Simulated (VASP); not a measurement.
Here is a VASP 6.6.1 calculation.

Contents of INCAR:

```
SYSTEM = PtSe2
ALGO     = Normal         ! electronic algorithm
EDIFF    = 1E-6           ! SCF threshold, eV
ENCUT    = 500            ! plane-wave cutoff, eV
GGA      = PS             ! functional
GGA_COMPAT= .FALSE.      
ISIF     = 2              ! what is computed and relaxed
ISMEAR   = 0              ! smearing method
LASPH    = .TRUE.         ! aspherical terms in the spheres
LCHARG   = .FALSE.        ! write CHGCAR
LREAL    = .FALSE.        ! projectors in reciprocal space
LWAVE    = .FALSE.        ! write WAVECAR
NBANDS   = 18             ! bands
NELM     = 120            ! most SCF steps
PREC     = Accurate       ! precision mode
SIGMA    = 0.1            ! smearing width, eV
```

Contents of KPOINTS:

```
k-points
0
G
  6 6 4
  0 0 0
```

The input POSCAR:

```
PtSe2
1.0
    3.7082278700      0.0000000000      0.0000000000
   -1.8541139300      3.2114195400      0.0000000000
    0.0000000000      0.0000000000      5.8486069200
Pt Se
1 2
Direct
    0.0000000000      0.0000000000      0.0000000000
    0.6666666700      0.3333333300      0.7796640600
    0.3333333300      0.6666666700      0.2203359400
```

Potentials or basis: VASP PAW PBE potentials, release 64 (Pt, Se).

Launch:

```sh
$ cat potpaw_PBE.64/Pt/POTCAR potpaw_PBE.64/Se/POTCAR > POTCAR
$ mpirun -np 1 vasp_std > vasp.out
```

Question: What does it give for the largest force?

Answer: 0.109 eV/Å.

Question: Estimate the band gap on the k mesh.

Answer: 0.83 eV (least direct gap 1.22 eV).

Question: Predict the pressure.

Answer: 0.2 GPa.

Stress tensor (GPa, compression positive):
```
 0.43  0.00  0.00
 0.00  0.43  0.00
 0.00  0.00 -0.25
```

Caveat: the PAW data sets were made with another functional, which shifts forces and pressure a little; spin-orbit coupling is left out, which moves the levels of the heavy elements; this functional lacks dispersion, which binds layers or chains, so the pressure and a relaxed spacing across them are unreliable. A k mesh can miss the band edges.

Cost: the PBEsol single point behind this (3 atoms in its input) took 31 s (wall time) on one MPI rank of Intel Xeon 8481C. The host was shared with other jobs.
